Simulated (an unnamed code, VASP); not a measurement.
# Two plane-wave programs on NaCl

```xyz
2
Lattice="0.0000 2.7747 2.8167 2.7747 0.0000 2.8167 2.7747 2.7747 0.0000" Properties=species:S:1:pos:R:3 pbc="T T T"
Na    0.0000    0.0000    0.0000
Cl    2.7747    2.7747    2.8167
```

Change from the starting cell: epitaxial_xy strain -1.0%.

Alike in both runs: task single point; functional r2SCAN; k mesh 8 × 8 × 8; no spin polarisation.

```csv
,VASP,unnamed code
version,VASP 6.6.1,unnamed code
potentials or method,"VASP PAW PBE potentials, release 64 (Na_pv, Cl)","plane waves, PAW"
plane-wave cutoff (eV),520,500
occupations,"gaussian, width 0.01 eV",fixed
valence electrons in the cell,14,16
```

```tsv
	VASP	unnamed code	unnamed code less VASP
gap on the k mesh at the Fermi level (eV)	6.06	6.03	-0.023
pressure (GPa)	0.3	0.5	+0.17
traceless stress, the component that is largest in VASP (GPa)	-0.51	-0.51	+0.003
```

VASP's potentials were made for PBE, not for r2SCAN. VASP's potentials hold 14 valence electrons a cell and the unnamed code's 16, so a difference there can come from the potentials and not from the codes.

Run times:

- unnamed code: 2.4 s of wall time on 2 threads of an AMD EPYC 7R13 (Zen 3), started by `dft run input.yaml --threads 2 --pin off --max-ram 29491MiB --backend cpu --events-out ev --progress --plain --runs-dir out`.

Each time is that of a single run on a host shared with other jobs, which can slow it. A time includes anything else that the run computed. The unnamed code was a development build. These times show the scale of the cost.
